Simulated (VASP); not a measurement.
The system is SiS2, a slab with vacuum.

```
Si S
1.0
     3.19900    0.00000    0.00000
    -1.59950    2.77041    0.00000
     0.00000    0.00000   18.00000
Si S
1 2
Cartesian
  0.0000 0.0000 9.0000
  0.0000 1.8469 10.3362
  1.5995 0.9235 7.6638
```

Base run:

| Property | Result |
| --- | --- |
| Program | VASP 6.6.1 |
| Functional | HSE06 |
| Potentials or basis | VASP PAW PBE potentials, release 64 (Si, S) |
| Cutoff | 400 eV |
| k mesh | 6 × 6 × 1 |
| Occupations | fermi-dirac, width 0.05 eV |
| Spin | no spin polarisation |

Its results: band gap on the k mesh 2.18 eV (least direct gap 2.98 eV); largest force 0.349 eV/Å.

Question: The run is repeated on the same cell with these changes: functional from HSE06 to r2SCAN; cutoff from 400 eV to 440 eV. What comes out?

Answer: Band gap on the k mesh 1.70 eV (least direct gap 2.46 eV); largest force 0.164 eV/Å.

Caveats: there is no dipole correction, which matters where the two faces differ; the PAW data sets were made with another functional, which shifts forces and pressure a little.

A k mesh can miss the band edges.

Wall-clock times with 3 atoms in the input: r2SCAN single point, 84 s; HSE06 single point, 3 min. They ran on one MPI rank of Intel Xeon 8481C. Launch command: `mpirun -np 1 vasp_std > vasp.out`. Each time covers all that its run computed. The hosts were shared with other jobs.
